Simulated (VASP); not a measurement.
Set up this calculation in VASP 6.6.1, as the native input.

| Quantity | Value |
| --- | --- |
| Task | single point |
| Functional | r2SCAN |
| Potentials or basis | VASP PAW PBE potentials, release 64 (Te) |
| Cutoff | 520 eV |
| k mesh | 12 × 12 × 11 |
| Occupations | methfessel-paxton, width 0.1 eV |
| Spin | no spin polarisation |
| Dipole correction | no |
| Further INCAR settings | ALGO = Normal; EDIFF = 1e-06; NBANDS = 9 |

The system is Te.

```xyz
1
Lattice="2.2857 1.3084 1.7231 -2.2642 1.2957 1.7038 -0.0002 -2.6598 1.7573" Properties=species:S:1:pos:R:3 pbc="T T T"
Te    0.0278   -0.0423    2.5897
```

One way to write it, as run:

POSCAR

```
Te
1.0
    2.2857050000      1.3084100000      1.7231440000
   -2.2642260000      1.2957370000      1.7038320000
   -0.0002360000     -2.6597710000      1.7572810000
Te
1
Direct
    0.5014310000      0.4938640000      0.5031630000
```

INCAR.step1

```
SYSTEM = Te
ALGO = Normal ; EDIFF = 1E-4
ENCUT = 520 ; GGA = PE
ISMEAR = 1 ; LASPH = .True.
LCHARG = .False. ; LREAL = .False.
LWAVE = .True. ; NBANDS = 9
NELM = 100 ; PREC = Accurate
SIGMA = 0.1
```

INCAR.step2

```
SYSTEM = Te
ALGO = Normal ; EDIFF = 1E-6
ENCUT = 520 ; ISIF = 2
ISMEAR = 1 ; ISTART = 1
LASPH = .True. ; LCHARG = .True.
LELF = .True. ; LMIXTAU = .True.
LREAL = .False. ; LVHAR = .True.
LWAVE = .False. ; METAGGA = R2SCAN
NBANDS = 9 ; NELM = 100
PREC = Accurate ; SIGMA = 0.1
```

KPOINTS

```
k-points
0
Gamma
  12 12 11
  0 0 0
```

Potentials or basis: VASP PAW PBE potentials, release 64 (Te).

Command:

```console
$ cat potpaw_PBE.64/Te/POTCAR > POTCAR
$ cp INCAR.step1 INCAR
$ mpirun -np 1 vasp_std > vasp.out
$ cp INCAR.step2 INCAR
$ mpirun -np 1 vasp_std > vasp.out
```

It gave:

The pressure is 2.2 GPa. The band gap on the k mesh is zero (bands 3 and 4 overlap by 5.52 eV).

Caveat: the PAW data sets were made with another functional, which shifts forces and pressure a little; spin-orbit coupling is left out, which moves the levels of the heavy elements.

It took 3.4 min on 1 thread of AMD EPYC 9R45 96-Core Processor (Zen 5), on a shared host, peak memory 0.29 GiB.
